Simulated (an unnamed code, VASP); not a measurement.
Two plane-wave programs on Mn

```
CELL_PARAMETERS angstrom
2.46603 0.00000 0.00000
-1.23302 2.13565 0.00000
0.00000 0.00000 7.94092
ATOMIC_POSITIONS crystal
Mn 0.00000 0.00000 0.00000
Mn 0.00000 0.00000 0.50000
Mn 0.33333 0.66667 0.25000
Mn 0.66667 0.33333 0.75000
```

Alike in both runs: task single point; functional LDA; k mesh 17 × 17 × 5; occupations fermi-dirac, width 0.1 eV; no spin polarisation.

|  | VASP | unnamed code |
| --- | --- | --- |
| version | VASP 6.6.1 | unnamed code |
| potentials or method | VASP PAW LDA potentials, release 64 (Mn_pv), cutoff 520 eV | plane waves (420 eV) with PAW, scalar-relativistic |
| valence electrons in the cell | 52 | 60 |

```csv
,VASP,unnamed code,unnamed code less VASP
pressure (GPa),-11.6,-11.9,-0.36
"traceless stress, the component that is largest in VASP (GPa)",-0.15,-0.07,+0.078
```

LDA's correlation is that of Perdew and Zunger in VASP and of Perdew and Wang (1992) in the unnamed code. VASP's potentials hold 52 valence electrons a cell and the unnamed code's 60, so a difference there can come from the potentials and not from the codes.

Run times:

- unnamed code: 7.2 s of wall time on 2 threads of an Arm Neoverse N1.

Each run was timed once on a host shared with other jobs, which can slow it. A time includes anything else that the run computed. The unnamed code was a development build. These times show the scale of the cost.
